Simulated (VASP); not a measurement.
Write the native input for VASP 6.6.1 that does the following.

```
Task                   : single point
Functional             : r2SCAN
Potentials or basis    : VASP PAW PBE potentials, release 64 (Ga_d, As)
Cutoff                 : 520 eV
k mesh                 : 16 × 16 × 16
Occupations            : gaussian, width 0.1 eV
Spin                   : no spin polarisation
Dipole correction      : no
Further INCAR settings : ALGO = Normal; EDIFF = 1e-06; NBANDS = 16
```

GaAs:

```xyz
2
Lattice="-2.5086 2.6870 1.5541 2.5086 -2.6870 1.5541 2.5086 2.6870 -1.5541" Properties=species:S:1:pos:R:3 pbc="T T T"
Ga    0.0000    2.6870    0.3800
As    0.0000    0.0000    2.8975
```

This cell differs from its parent crystal: strained.

The input as run:

POSCAR

```
GaAs
1.0
   -2.5086043565      2.6869697840      1.5541153078
    2.5086043565     -2.6869697840      1.5541153078
    2.5086043565      2.6869697840     -1.5541153078
Ga As
1 1
Direct
    0.6222672923      0.1222672923      0.5000000000
    0.9322117077      0.9322117077      0.0000000000
```

INCAR.step1

```
PREC     = Accurate       # precision mode
ENCUT    = 520            # plane-wave cutoff, eV
ISMEAR   = 0              # smearing method
SIGMA    = 0.1            # smearing width, eV
LREAL    = False          # projectors in reciprocal space
LASPH    = True           # aspherical terms in the spheres
NELM     = 100            # most SCF steps
NBANDS   = 16             # bands
GGA      = PE             # functional
ALGO     = Normal         # electronic algorithm
EDIFF    = 1E-4           # SCF threshold, eV
LWAVE    = True           # write WAVECAR
LCHARG   = False          # write CHGCAR
```

INCAR.step2

```
PREC     = Accurate       # precision mode
ENCUT    = 520            # plane-wave cutoff, eV
EDIFF    = 1E-6           # SCF threshold, eV
ISMEAR   = 0              # smearing method
SIGMA    = 0.1            # smearing width, eV
LREAL    = False          # projectors in reciprocal space
LASPH    = True           # aspherical terms in the spheres
NELM     = 100            # most SCF steps
ALGO     = Normal         # electronic algorithm
ISIF     = 2              # what is computed and relaxed
LWAVE    = False          # write WAVECAR
LCHARG   = True           # write CHGCAR
METAGGA  = R2SCAN         # meta-GGA
LMIXTAU  = True         
LELF     = True           # ELF
LVHAR    = True         
NBANDS   = 16             # bands
ISTART   = 1
```

KPOINTS

```
Automatic mesh
0
Gamma
  16 16 16
```

Potentials or basis: VASP PAW PBE potentials, release 64 (Ga_d, As).

Launch:

```sh
$ cat potpaw_PBE.64/Ga_d/POTCAR potpaw_PBE.64/As/POTCAR > POTCAR
$ cp INCAR.step1 INCAR
$ mpirun -np 1 vasp_std > vasp.out
$ cp INCAR.step2 INCAR
$ mpirun -np 1 vasp_std > vasp.out
```

It gave:

| Item | Value |
| --- | --- |
| Pressure | -6.2 GPa |
| Largest force | 0.027 eV/Å |
| Band gap on the k mesh | zero (band 9 reaches 6.93 eV, above the bottom of band 10 at 1.92 eV) |

Caveat: the cell differs from its parent crystal (strained); the PAW data sets were made with another functional, which shifts forces and pressure a little.

Run time: 32 min on 1 thread of Intel(R) Xeon(R) Platinum 8259CL CPU @ 2.50GHz (Skylake/Cascade Lake) (shared host), peak memory 0.53 GiB.
